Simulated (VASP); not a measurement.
# HfO2 (R3m) in VASP: single point with LDA

Aim: the single point of HfO2 with LDA.

Program: VASP 6.6.1. These are calculated values, not measurements. Logs are shortened: lines on timing, memory, paths and dates and some standing lists are left out, and cuts for length are marked.

## (1) The cell of the first run

It takes space group R3m (No. 160, trigonal). Conventional cell: a = 3.617 Å, b = 3.617 Å, c = 8.859 Å, α = 90.00°, β = 90.00°, γ = 120.00°. Hf (site symmetry 3m) has 1 O at 1.42 Å within 1.9 Å. Within 1.9 Å of O (site symmetry 3m) lie 1 Hf at 1.42 Å. Within 2.9 Å of O (site symmetry 3m) lie 4 Hf at 2.12 to 2.61 Å and 6 O at 2.35 to 2.81 Å.

## (2) Single point, LDA (shortest bond scaled by 0.64)

The input, INCAR:

```
ALGO = Normal ; EDIFF = 1E-6
ENCUT = 600 ; GGA = CA
GGA_COMPAT = F ; ISIF = 2
ISMEAR = -1 ; LASPH = T
LCHARG = T ; LELF = T
LREAL = F ; LVHAR = T
LWAVE = F ; NBANDS = 18
NELM = 120 ; PREC = Accurate
SIGMA = 0.03
```

The input, KPOINTS:

```
k-points
0
Gamma
  8 8 8
```

The input, POSCAR:

```
HfO2
1.0
    0.0000000000      2.5575000000      2.5575000000
    2.5575000000      0.0000000000      2.5575000000
    2.5575000000      2.5575000000      0.0000000000
Hf O
1 2
Direct
   -0.1350000000      0.0450000000      0.0450000000
    0.3850000000      0.2050000000      0.2050000000
    0.7500000000      0.7500000000      0.7500000000
```

Potentials or basis: VASP PAW LDA potentials, release 64 (Hf_pv, O).

On the command line:

```
$ cat potpaw_LDA.64/Hf_pv/POTCAR potpaw_LDA.64/O/POTCAR > POTCAR
$ mpirun -np 1 vasp_std > vasp.out
```

OUTCAR:

```text
EDIFF = 1E-6
   ENCUT = 600
   GGA = CA
   ISIF = 2
   ISMEAR = -1
   LASPH = T
   LREAL = F
   NELM = 120
   PREC = Accurate

 ion  position               nearest neighbor table
   1  0.865  0.045  0.045-   2 1.42   3 2.12   3 2.12   3 2.12   2 2.59   2 2.59   2 2.59   3 2.61

   2  0.385  0.205  0.205-   1 1.42   1 2.59   1 2.59   1 2.59
   3  0.750  0.750  0.750-   1 2.12   1 2.12   1 2.12   1 2.61

 -----------------------------------------------------------------------------
|                                                                             |
|           W    W    AA    RRRRR   N    N  II  N    N   GGGG   !!!           |
|           W    W   A  A   R    R  NN   N  II  NN   N  G    G  !!!           |
|           W    W  A    A  R    R  N N  N  II  N N  N  G       !!!           |
|           W WW W  AAAAAA  RRRRR   N  N N  II  N  N N  G  GGG   !            |
|           WW  WW  A    A  R   R   N   NN  II  N   NN  G    G                |
|           W    W  A    A  R    R  N    N  II  N    N   GGGG   !!!           |
|                                                                             |
|     The distance between some ions is very small. Please check the          |
|     nearest-neighbor list in the OUTCAR file.                               |
|     I HOPE YOU KNOW WHAT YOU ARE DOING!                                     |
|                                                                             |
 -----------------------------------------------------------------------------

  LATTYP: Found a face centered cubic cell.
 ALAT       =     5.1150000000

  Lattice vectors:

 A1 = (   0.0000000000,   2.5575000000,   2.5575000000)
 A2 = (   2.5575000000,   0.0000000000,   2.5575000000)
 A3 = (   2.5575000000,   2.5575000000,   0.0000000000)

Analysis of symmetry for initial positions (statically):
=====================================================================
 Subroutine PRICEL returns:
 Original cell was already a primitive cell.

 Routine SETGRP: Setting up the symmetry group for a
 face centered cubic supercell.

 Subroutine GETGRP returns: Found  6 space group operations
 (whereof  6 operations were pure point group operations)
 out of a pool of 48 trial point group operations.

The static configuration has the point symmetry C_3v.

Analysis of symmetry for dynamics (positions and initial velocities):
=====================================================================
 Subroutine PRICEL returns:
 Original cell was already a primitive cell.

[... 111 lines left out ...]
   EDIFFG = 0.1E-04   stopping-criterion for IOM
   NSW    =      0    number of steps for IOM
   IBRION =     -1    ionic relax: 0-MD 1-quasi-New 2-CG
   NFREE  =      0    steps in history (QN), initial steepest desc. (CG)
   ISIF   =      2    stress and relaxation
   ISYM   =      2    0-nonsym 1-usesym 2-fastsym
   POTIM  = 0.5000    time-step for ionic-motion
   TEBEG  =    0.0;   TEEND  =   0.0 temperature during run
   PSTRESS=    0.0 pullay stress
   NELECT =      22.0000    total number of electrons
   NUPDOWN=      -1.0000    fix difference up-down
   EMIN   =  10.00;   EMAX   =-10.00  energy-range for DOS
   EFERMI =   0.00;   METHOD = LEGACY
   ISMEAR =    -1;   SIGMA  =   0.03  broadening in eV -4-tet -1-fermi 0-gaus
   EFERMI_NEDOS =   21; number of points for ismear=-14 and -15
   IALGO  =     38    algorithm
   IMIX   =      4    mixing-type and parameters
     AMIX     =   0.40;   BMIX     =  1.00
     AMIX_MAG =   1.60;   BMIX_MAG =  1.00
  volume/ion in A,a.u.               =      11.15        75.26
  Fermi-wavevector in a.u.,A,eV,Ry     =   1.423607  2.690227 27.574337  2.026657
  Thomas-Fermi vector in A             =   2.544186
   LORBIT       =      0    0 simple, 1 ext, 2 COOP (PROOUT), +10 PAW based schemes
   GGA     = CA    functional components
   LHFCALC =     F    Hartree Fock is set to
   AEXX    =    0.0000 exact exchange contribution
   IVDW    =     0    specifies the selected vdW correction
   LEPSILON=     F    determine dielectric tensor
   LRPA    =     F    only Hartree local field effects (RPA)
 non-spin polarized calculation
  energy-cutoff  :      600.00
  volume of cell :       33.46
 maximum number of plane-waves:      1139
 NGX is ok and might be reduce to    30
   NGX = 15   NGY = 15   NGZ = 15

 number of electron      21.9999997 magnetization

 Free energy of the ion-electron system (eV)
  ---------------------------------------------------
  ext. energy  EPLUGINS =         0.00000000
  ---------------------------------------------------
  free energy    TOTEN  =       -24.95938563 eV

  energy without entropy =      -24.95938563  energy(sigma->0) =      -24.95938563

 E-fermi :   3.8763     XC(G=0): -11.9298

 val. band max:        3.2235832799   @ k =   0.5000   0.5000   0.0000
 cond. band min:       7.1955331161   @ k =   0.0000  -0.3750   0.3750
 fundamental gap:      3.9719498362
 Fermi energy:         3.8762962853

 k-point     1 :       0.0000    0.0000    0.0000
  band No.  band energies     occupation
      1     -28.4054      2.00000
      2     -24.6960      2.00000
      3     -24.6960      2.00000
      4     -13.9063      2.00000
      5     -11.6497      2.00000
      6      -2.2468      2.00000
[... 481 lines left out ...]
      5     -11.6567      2.00000
      6      -2.3745      2.00000
[... 10 lines left out ...]
     17      15.9346      0.00000
     18      17.3523      0.00000

 [... further k-points ...]

------------------------ aborting loop because EDIFF is reached ----------------------------------------

  FORCE on cell =-STRESS in cart. coord.  units (eV):
  Direction    XX          YY          ZZ          XY          YZ          ZX
  --------------------------------------------------------------------------------------
  -------------------------------------------------------------------------------------
  Total       21.2459799     21.2459799     21.2459799    -20.5277994     20.5277994    -20.5277994
  in kB     1017.4437916   1017.4437916   1017.4437916   -983.0510143    983.0510143   -983.0510143
  external PRESSURE =    1017.4437916 kB  Pullay stress =       0.0000000 kB

 VOLUME and BASIS-vectors are now :
 -----------------------------------------------------------------------------
  energy-cutoff  :      600.00
  volume of cell :       33.46
      direct lattice vectors                 reciprocal lattice vectors
     0.000000000  2.557500000  2.557500000    -0.195503421  0.195503421  0.195503421
     2.557500000  0.000000000  2.557500000     0.195503421 -0.195503421  0.195503421
     2.557500000  2.557500000  0.000000000     0.195503421  0.195503421 -0.195503421

 POSITION                                       TOTAL-FORCE (eV/Angst)
 -----------------------------------------------------------------------------------
      0.23018      2.32733      2.32733       -24.981014     24.981014     24.981014
      1.04857      1.50892      1.50892        26.195813    -26.195813    -26.195813
      3.83625      3.83625      3.83625        -1.214799      1.214799      1.214799
 -----------------------------------------------------------------------------------
    total drift:                                0.000205     -0.000205     -0.000205

  FREE ENERGIE OF THE ION-ELECTRON SYSTEM (eV)
  ---------------------------------------------------
  free  energy   TOTEN  =       -24.9593856290 eV

  energy  without entropy=      -24.9593856289  energy(sigma->0) =      -24.95938563
```

Wall time 63 s (1 thread of Intel Xeon 8481C, shared host); peak memory 0.18 GiB.

What came out:

```yaml
Free_energy: -24.9594 eV
Pressure: 101.7 GPa
Largest_force: 45.372 eV/Å
Band_gap_on_the_k_mesh: 3.97 eV (least direct gap 4.13 eV)
```

Forces on the atoms (eV/Å):
```
Hf  -24.981  24.981  24.981
O    26.196 -26.196 -26.196
O    -1.215   1.215   1.215
```

Levels at points of the mesh, in eV from the valence-band top:
| k point | band 9 | band 10 | band 11 | band 12 | band 13 | band 14 |
| --- | --- | --- | --- | --- | --- | --- |
| (0.00, 0.00, 0.00) | -2.57 | -2.57 | -0.10 | 5.12 | 7.74 | 7.74 |
| (0.50, 0.00, 0.00) | -3.39 | -3.39 | -0.80 | 4.41 | 7.21 | 7.21 |
| (0.00, 0.50, 0.00) | -1.69 | -1.65 | -0.92 | 5.07 | 6.70 | 6.91 |
| (0.50, 0.50, 0.00) | -2.78 | -1.36 | 0.00 | 4.61 | 6.39 | 7.70 |

Caveat: the cell differs from its parent crystal (shortest bond scaled by 0.64); atoms lie so close that the PAW spheres overlap strongly, which falsifies energies and pressures; the cell stands under pressure; spin-orbit coupling is left out, which moves the levels of the heavy elements; forces of over 1 eV/Å act on the atoms, so gaps and moduli don't describe the material at rest. A k mesh can miss the band edges.
